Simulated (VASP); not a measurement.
Input of a VASP 6.6.1 run:

INCAR

```
SYSTEM = Sb5Se
  PREC = Accurate
  ENCUT = 520
  EDIFF = 1E-6
  ISMEAR = 0
  SIGMA = 0.1
  LREAL = .False.
  LASPH = .True.
  NELM = 80
  ALGO = Normal
  ISIF = 2
  LWAVE = .False.
  LCHARG = .False.
  GGA = PE
  NBANDS = 24
```

The input KPOINTS:

```
Automatic mesh
0
Gamma
  3 3 4
  0 0 0
```

POSCAR

```
Sb5Se
1.0
    6.4248273100      0.0000000000      0.0000000000
   -3.2124136600      5.5640636700      0.0000000000
    0.0000000000      0.0000000000      5.3663101100
Sb Se
5 1
Direct
    0.3333333300      0.6666666700      0.0000000000
    0.6666666700      0.3333333300      0.0000000000
    0.5000000000      0.0000000000      0.5000000000
    0.5000000000      0.5000000000      0.5000000000
    0.0000000000      0.5000000000      0.5000000000
    0.0000000000      0.0000000000      0.0000000000
```

Potentials or basis: VASP PAW PBE potentials, release 64 (Sb, Se).

Run with:

```console
$ cat potpaw_PBE.64/Sb/POTCAR potpaw_PBE.64/Se/POTCAR > POTCAR
$ mpirun -np 1 vasp_std > vasp.out
```

Problem. What does it give for the pressure?

Solution. -3.6 GPa.

Problem. Predict the band gap on the k mesh.

Solution. Zero (an odd number of electrons rules out a gap without spin polarisation).

Stress tensor (GPa, compression positive):
```
-5.65  0.00  0.00
 0.00 -5.65  0.00
 0.00  0.00  0.56
```

Caveat: the k points lie up to 0.38 Å⁻¹ apart, too coarse for converged energies and pressures of a metal; spin-orbit coupling is left out, which moves the levels of the heavy elements; an odd number of electrons without spin polarisation forces a metal; a magnetic or distorted state may lie lower.

Time and hardware: a run of the PBE single point behind this (6 atoms in its input) needed 19 s of wall time on one MPI rank of Intel Xeon 6975P-C (Granite Rapids). The host was shared with other jobs, which can slow a run.
